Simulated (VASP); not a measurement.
# Bi4F (P-43m) in VASP: single point with PBE

Aim: the single point of Bi4F with PBE.

Everything below comes from runs of VASP 6.6.1. Logs are shortened: lines on timing, memory, paths and dates and some standing lists are left out, and cuts for length are marked.

## 1. The cell of the first run

The structure is cubic, space group P-43m (No. 215). The conventional cell has a = 5.311 Å, b = 5.311 Å, c = 5.311 Å, α = 90.00°, β = 90.00°, γ = 90.00°. Within 3.5 Å of Bi (site symmetry 3m) lie 1 F at 2.62 Å and 3 Bi at 3.23 Å. Within 3.5 Å of F (site symmetry -43m) lie 4 Bi at 2.62 Å.

## 2. Single point, PBE

INCAR

```
SYSTEM = Bi4F
  ALGO = Normal
  EDIFF = 1E-6
  ENCUT = 600
  GGA = PE
  GGA_COMPAT = .False.
  ISIF = 2
  ISMEAR = 0
  LASPH = .True.
  LCHARG = .False.
  LREAL = .False.
  LWAVE = .False.
  NBANDS = 42
  NELM = 120
  PREC = Accurate
  SIGMA = 0.1
```

KPOINTS

```
k-points
0
Gamma
  8 8 8
  0 0 0
```

POSCAR

```
Bi4F
1.0
    5.3114489543      0.0000000000      0.0000000000
    0.0000000000      5.3114489543      0.0000000000
    0.0000000000      0.0000000000      5.3114489543
Bi F
4 1
Direct
    0.2852363046      0.2852363046      0.2852363046
    0.7147636954      0.7147636954      0.2852363046
    0.2852363046      0.7147636954      0.7147636954
    0.7147636954      0.2852363046      0.7147636954
    0.0000000000      0.0000000000      0.0000000000
```

Potentials or basis: VASP PAW PBE potentials, release 64 (Bi_d, F).

Run with:

```bash
$ cat potpaw_PBE.64/Bi_d/POTCAR potpaw_PBE.64/F/POTCAR > POTCAR
$ mpirun -np 1 vasp_std > vasp.out
```

OUTCAR:

```text
SYSTEM = Bi4F
   EDIFF = 1E-6
   ENCUT = 600
   GGA = PE
   ISIF = 2
   ISMEAR = 0
   LASPH = .True.
   LREAL = .False.
   NELM = 120
   PREC = Accurate

 ion  position               nearest neighbor table
   1  0.285  0.285  0.285-   5 2.62   3 3.23   4 3.23   2 3.23   3 3.79   4 3.79   2 3.79   3 3.79
                             2 3.79   4 3.79
   2  0.715  0.715  0.285-   5 2.62   3 3.23   4 3.23   1 3.23   1 3.79   3 3.79   1 3.79   4 3.79
                             3 3.79   4 3.79
   3  0.285  0.715  0.715-   5 2.62   2 3.23   4 3.23   1 3.23   1 3.79   4 3.79   1 3.79   2 3.79
                             2 3.79   4 3.79
   4  0.715  0.285  0.715-   5 2.62   2 3.23   3 3.23   1 3.23   1 3.79   3 3.79   1 3.79   2 3.79
                             2 3.79   3 3.79
   5  0.000  0.000  0.000-   1 2.62   2 2.62   3 2.62   4 2.62

  LATTYP: Found a simple cubic cell.
 ALAT       =     5.3114489543

  Lattice vectors:

 A1 = (   5.3114489543,   0.0000000000,   0.0000000000)
 A2 = (   0.0000000000,   5.3114489543,   0.0000000000)
 A3 = (   0.0000000000,   0.0000000000,   5.3114489543)

Analysis of symmetry for initial positions (statically):
=====================================================================
 Subroutine PRICEL returns:
 Original cell was already a primitive cell.

 Routine SETGRP: Setting up the symmetry group for a
 simple cubic supercell.

 Subroutine GETGRP returns: Found 24 space group operations
 (whereof 24 operations were pure point group operations)
 out of a pool of 48 trial point group operations.

The static configuration has the point symmetry T_d .

Analysis of symmetry for dynamics (positions and initial velocities):
=====================================================================
 Subroutine PRICEL returns:
 Original cell was already a primitive cell.

 Routine SETGRP: Setting up the symmetry group for a
 simple cubic supercell.

 Subroutine GETGRP returns: Found 24 space group operations
 (whereof 24 operations were pure point group operations)
 out of a pool of 48 trial point group operations.

The dynamic configuration has the point symmetry T_d .

 Subroutine INISYM returns: Found 24 space group operations
 (whereof 24 operations are pure point group operations),
 and found     1 'primitive' translations

----------------------------------------------------------------------------------------

                                     Primitive cell

  volume of cell :     149.8439

  direct lattice vectors                    reciprocal lattice vectors
     5.311448954  0.000000000  0.000000000     0.188272543  0.000000000  0.000000000
     0.000000000  5.311448954  0.000000000     0.000000000  0.188272543  0.000000000
     0.000000000  0.000000000  5.311448954     0.000000000  0.000000000  0.188272543

  length of vectors
     5.311448954  5.311448954  5.311448954     0.188272543  0.188272543  0.188272543

  position of ions in fractional coordinates (direct lattice)
     0.285236305  0.285236305  0.285236305
     0.714763695  0.714763695  0.285236305
     0.285236305  0.714763695  0.714763695
     0.714763695  0.285236305  0.714763695
     0.000000000  0.000000000  0.000000000

  ion indices of the primitive-cell ions
   primitive index   ion index
                 1           1
                 2           2
                 3           3
                 4           4
                 5           5

----------------------------------------------------------------------------------------

 KPOINTS: k-points

Automatic generation of k-mesh.
 Grid dimensions read from file:
 generate k-points for:    8    8    8

 Generating k-lattice:

  Cartesian coordinates                     Fractional coordinates (reciprocal lattice)
     0.023534068  0.000000000  0.000000000     0.125000000  0.000000000  0.000000000
     0.000000000  0.023534068  0.000000000     0.000000000  0.125000000  0.000000000
     0.000000000  0.000000000  0.023534068     0.000000000  0.000000000  0.125000000

  Length of vectors
     0.023534068  0.023534068  0.023534068

  Shift w.r.t. Gamma in fractional coordinates (k-lattice)
     0.000000000  0.000000000  0.000000000

 Subroutine IBZKPT returns following result:
 ===========================================

 Found     35 irreducible k-points:

 Following reciprocal coordinates:
            Coordinates               Weight
  0.000000  0.000000  0.000000      1.000000
  0.125000  0.000000  0.000000      6.000000
  0.250000  0.000000  0.000000      6.000000
  0.375000  0.000000  0.000000      6.000000
  0.500000  0.000000  0.000000      3.000000
  0.125000  0.125000  0.000000     12.000000
[... 16 lines left out ...]
  0.375000  0.375000  0.125000     24.000000
  0.500000  0.375000  0.125000     24.000000
 [... further k-points ...]
   k-points           NKPTS =     35   k-points in BZ     NKDIM =     35   number of bands    NBANDS=     42
   number of dos      NEDOS =    301   number of ions     NIONS =      5
   total plane-waves  NPLWV =  74088
   dimension x,y,z NGX =    42 NGY =   42 NGZ =   42
   dimension x,y,z NGXF=    84 NGYF=   84 NGZF=   84
   ions per type =               4   1
   NGX,Y,Z   is equivalent  to a cutoff of  13.15, 13.15, 13.15 a.u.
   NGXF,Y,Z  is equivalent  to a cutoff of  26.29, 26.29, 26.29 a.u.
 SYSTEM =  Bi4F
   PREC   = accura    normal or accurate (medium, high low for compatibility)
   ISTART =      0    job   : 0-new  1-cont  2-samecut
   ICHARG =      2    charge: 1-file 2-atom 10-const
   ISPIN  =      1    spin polarized calculation?
   LNONCOLLINEAR =      F non collinear calculations
   LSORBIT =      F    spin-orbit coupling
   LASPH  =      T    aspherical Exc in radial PAW
   ENCUT  =  600.0 eV  44.10 Ry    6.64 a.u.  10.61 10.61 10.61*2*pi/ulx,y,z
   NELM   =    120;   NELMIN=  2; NELMDL= -5     # of ELM steps
   EDIFF  = 0.1E-05   stopping-criterion for ELM
   LREAL  =      F    real-space projection
   EDIFFG = 0.1E-04   stopping-criterion for IOM
   NSW    =      0    number of steps for IOM
   IBRION =     -1    ionic relax: 0-MD 1-quasi-New 2-CG
   NFREE  =      0    steps in history (QN), initial steepest desc. (CG)
   ISIF   =      2    stress and relaxation
   ISYM   =      2    0-nonsym 1-usesym 2-fastsym
   POTIM  = 0.5000    time-step for ionic-motion
   TEBEG  =    0.0;   TEEND  =   0.0 temperature during run
   PSTRESS=    0.0 pullay stress
   NELECT =      67.0000    total number of electrons
   NUPDOWN=      -1.0000    fix difference up-down
   EMIN   =  10.00;   EMAX   =-10.00  energy-range for DOS
   EFERMI =   0.00;   METHOD = LEGACY
   ISMEAR =     0;   SIGMA  =   0.10  broadening in eV -4-tet -1-fermi 0-gaus
   EFERMI_NEDOS =   21; number of points for ismear=-14 and -15
   IALGO  =     38    algorithm
   IMIX   =      4    mixing-type and parameters
     AMIX     =   0.40;   BMIX     =  1.00
     AMIX_MAG =   1.60;   BMIX_MAG =  1.00
  volume/ion in A,a.u.               =      29.97       202.24
  Fermi-wavevector in a.u.,A,eV,Ry     =   1.251853  2.365660 21.322187  1.567137
  Thomas-Fermi vector in A             =   2.385781
   LORBIT       =      0    0 simple, 1 ext, 2 COOP (PROOUT), +10 PAW based schemes
   GGA     = PE    functional components
   LHFCALC =     F    Hartree Fock is set to
   AEXX    =    0.0000 exact exchange contribution
   IVDW    =     0    specifies the selected vdW correction
   LEPSILON=     F    determine dielectric tensor
   LRPA    =     F    only Hartree local field effects (RPA)
 non-spin polarized calculation
 Gauss-broadening in eV      SIGMA  =   0.10
  energy-cutoff  :      600.00
  volume of cell :      149.84
 maximum number of plane-waves:      5056
   NGX = 21   NGY = 21   NGZ = 21

 number of electron      67.0000058 magnetization

 Free energy of the ion-electron system (eV)
  ---------------------------------------------------
  ext. energy  EPLUGINS =         0.00000000
  ---------------------------------------------------
  free energy    TOTEN  =       -19.16141220 eV

  energy without entropy =      -19.14204383  energy(sigma->0) =      -19.15172801

 E-fermi :   6.0727     XC(G=0):  -9.6249

 val. band max:        6.0447987134   @ k =   0.3750   0.1250   0.0000
 cond. band min:       6.1054977853   @ k =   0.2500   0.0000   0.0000
 fundamental gap:      0.0606990719
 Fermi energy:         6.0726657605

 k-point     1 :       0.0000    0.0000    0.0000
  band No.  band energies     occupation
      1     -17.2344      2.00000
      2     -16.8994      2.00000
      3     -16.8994      2.00000
      4     -16.8798      2.00000
      5     -16.8798      2.00000
      6     -16.8798      2.00000
[... 34 lines left out ...]
     41      11.4866      0.00000
     42      11.4882      0.00000

 k-point     2 :       0.1250    0.0000    0.0000
  band No.  band energies     occupation
      1     -17.2255      2.00000
      2     -16.8980      2.00000
      3     -16.8961      2.00000
      4     -16.8801      2.00000
      5     -16.8784      2.00000
      6     -16.8784      2.00000
[... 34 lines left out ...]
     41      11.1190      0.00000
     42      11.7058      0.00000

 k-point     3 :       0.2500    0.0000    0.0000
  band No.  band energies     occupation
      1     -17.2010      2.00000
      2     -16.8949      2.00000
      3     -16.8876      2.00000
      4     -16.8836      2.00000
      5     -16.8748      2.00000
      6     -16.8748      2.00000
[... 34 lines left out ...]
     41      10.9831      0.00000
     42      11.9984      0.00000

 k-point     4 :       0.3750    0.0000    0.0000
  band No.  band energies     occupation
      1     -17.1703      2.00000
      2     -16.9069      2.00000
      3     -16.8871      2.00000
      4     -16.8783      2.00000
      5     -16.8711      2.00000
      6     -16.8711      2.00000
[... 844 lines left out ...]
     41      12.5802      0.00000
     42      12.8179      0.00000

 k-point    23 :       0.3750    0.3750    0.1250
  band No.  band energies     occupation
      1     -17.1646      2.00000
      2     -16.9010      2.00000
      3     -16.8754      2.00000
      4     -16.8748      2.00000
      5     -16.8710      2.00000
      6     -16.8704      2.00000
[... 34 lines left out ...]
     41      12.0715      0.00000
     42      13.2405      0.00000

 k-point    24 :       0.5000    0.3750    0.1250
  band No.  band energies     occupation
      1     -17.1640      2.00000
      2     -16.9010      2.00000
      3     -16.8743      2.00000
      4     -16.8722      2.00000
      5     -16.8713      2.00000
      6     -16.8693      2.00000
[... 34 lines left out ...]
     41      12.6113      0.00000
     42      12.8585      0.00000

 [... further k-points ...]
[... 5 lines left out ...]
  --------------------------------------------------------------------------------------
  -------------------------------------------------------------------------------------
  Total       -0.0561746     -0.0561746     -0.0561746     -0.0000000     -0.0000000      0.0000000
  in kB       -0.6006358     -0.6006358     -0.6006358     -0.0000000     -0.0000000      0.0000000
  external PRESSURE =      -0.6006358 kB  Pullay stress =       0.0000000 kB

 VOLUME and BASIS-vectors are now :
 -----------------------------------------------------------------------------
  energy-cutoff  :      600.00
  volume of cell :      149.84
      direct lattice vectors                 reciprocal lattice vectors
     5.311448954  0.000000000  0.000000000     0.188272543  0.000000000  0.000000000
     0.000000000  5.311448954  0.000000000     0.000000000  0.188272543  0.000000000
     0.000000000  0.000000000  5.311448954     0.000000000  0.000000000  0.188272543

 POSITION                                       TOTAL-FORCE (eV/Angst)
 -----------------------------------------------------------------------------------
      1.51502      1.51502      1.51502        -0.000869     -0.000869     -0.000869
      3.79643      3.79643      1.51502         0.000869      0.000869     -0.000869
      1.51502      3.79643      3.79643        -0.000869      0.000869      0.000869
      3.79643      1.51502      3.79643         0.000869     -0.000869      0.000869
      0.00000      0.00000      0.00000         0.000000      0.000000     -0.000000
 -----------------------------------------------------------------------------------
    total drift:                               -0.000000     -0.000000      0.000000

  FREE ENERGIE OF THE ION-ELECTRON SYSTEM (eV)
  ---------------------------------------------------
  free  energy   TOTEN  =       -19.1614122003 eV

  energy  without entropy=      -19.1420438257  energy(sigma->0) =      -19.15172801
```

Run time: 3.7 min. Hardware: 1 thread of Intel Xeon 8481C, shared host; peak memory 0.37 GiB.

Results:

* Free energy: -19.1614 eV
* Pressure: -0.1 GPa
* Band gap on the k mesh: zero (an odd number of electrons rules out a gap without spin polarisation)

Levels at points of the mesh, in eV from the Fermi level:
```
           k point  band 29  band 30  band 31  band 32  band 33  band 34  band 35  band 36  band 37  band 38
(0.00, 0.00, 0.00)    -3.55    -3.55    -3.18     0.52     0.52     0.52     0.76     0.76     0.76     3.82
(0.50, 0.00, 0.00)    -2.76    -1.89    -1.39    -1.16    -0.86    -0.86    -0.31     0.85     1.56     1.56
(0.50, 0.50, 0.00)    -2.74    -2.50    -2.50    -2.09    -0.53     0.23     0.23     1.64     2.37     3.33
(0.50, 0.50, 0.50)    -3.03    -3.03    -3.03    -2.81     2.11     2.11     3.06     3.06     3.06     3.38
```

Caveat: spin-orbit coupling is left out, which moves the levels of the heavy elements.

The gap in the log of VASP goes by the Fermi energy; the results here count the filled bands.